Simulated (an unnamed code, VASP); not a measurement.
Sn in VASP and in the unnamed code

```xyz
1
Lattice="0.0000 1.8966 1.8966 1.8966 0.0000 1.8966 1.8966 1.8966 0.0000" Properties=species:S:1:pos:R:3 pbc="T T T"
Sn    0.0000    0.0000    0.0000
```

Alike in both runs: task relaxation of cell and atoms; functional PBEsol; k mesh 8 × 8 × 8; occupations gaussian, width 0.1 eV; no spin polarisation.

```csv
,VASP,unnamed code
version,VASP 6.6.1,unnamed code
potentials or method,"VASP PAW PBE potentials, release 64 (Sn_d), cutoff 600 eV","scalar-relativistic, plane waves, PAW"
valence electrons in the cell,14,14
```

VASP gave:

| Quantity | Value |
| --- | --- |
| gap on the k mesh at the Fermi level, each at its own relaxed structure (eV) | none |
| relaxed volume (Å³/atom) | 26.62 |
| relaxed cell length with the largest relative difference (Å) | 3.352 |

**Question.** Which values does the unnamed code return?

**Answer.** gap on the k mesh at the Fermi level, each at its own relaxed structure (eV): none; relaxed volume (Å³/atom): 26.55; relaxed cell length with the largest relative difference (Å): 3.349.

VASP's potentials were made for PBE, not for PBEsol. A gap of «none» marks a metal or a gap that the smearing closes.

Noted on VASP's run: the volume moved by over 15 %.

Run times:

|  | VASP | unnamed code |
| --- | --- | --- |
| wall time | not given | 6.3 s |
| run on | 1 core | 1 thread |
| processor | Intel Xeon 8259CL | Arm Neoverse V1 |
| launch command | `mpirun -np 1 vasp_std > vasp.out` | `dft run input.yaml --threads 1 --pin off --max-ram 2560MiB --backend cpu --events-out ev --progress --plain --runs-dir out` |

Each run was timed once on a shared host, so it is rough. The unnamed code's time covers its whole relaxation, of 10 steps. The unnamed code was a development build.
